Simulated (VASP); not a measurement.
## In2SbAs: single point with r2SCAN

The system is In2SbAs.

```
CELL_PARAMETERS angstrom
4.48242 0.00000 0.00000
0.00000 4.48242 0.00000
0.00000 0.00000 6.33312
ATOMIC_POSITIONS crystal
As 0.00000 0.00000 0.00000
In 0.00000 0.50000 0.76687
In 0.50000 0.00000 0.23313
Sb 0.50000 0.50000 0.50000
```

```yaml
Program: VASP 6.6.1
Task: single point
Functional: r2SCAN
Potentials_or_basis: VASP PAW PBE potentials, release 64 (As, In_d, Sb)
Cutoff: 520 eV
k_mesh: 6 × 6 × 4
Occupations: fermi-dirac, width 0.02 eV
Spin: no spin polarisation
```

```yaml
Pressure: 0.0 GPa
Band_gap_on_the_k_mesh: zero (filled and empty bands touch)
```

Levels at points of the mesh, in eV from the Fermi level:
```csv
k point,band 16,band 17,band 18,band 19,band 20,band 21
"(0.00, 0.00, 0.00)",-0.19,-0.07,0.00,0.00,1.82,1.86
"(0.50, 0.00, 0.00)",-2.72,-1.49,-0.71,2.06,2.90,4.57
"(0.50, 0.50, 0.00)",-2.32,-2.32,-2.18,1.54,1.80,1.85
"(0.00, 0.00, 0.50)",-1.84,-1.09,-1.09,1.87,2.09,2.68
"(0.50, 0.00, 0.50)",-1.05,-1.03,-0.63,0.51,1.32,4.32
"(0.50, 0.50, 0.50)",-2.92,-2.81,-2.79,3.92,3.92,4.17
```

It took 12 min on 1 thread of Intel Xeon 8259CL, on a shared host, peak memory 0.32 GiB.

Caveat: semilocal functionals underestimate gaps, so a narrow gap can read as zero; the PAW data sets were made with another functional, which shifts forces and pressure a little; spin-orbit coupling is left out, which moves the levels of the heavy elements.
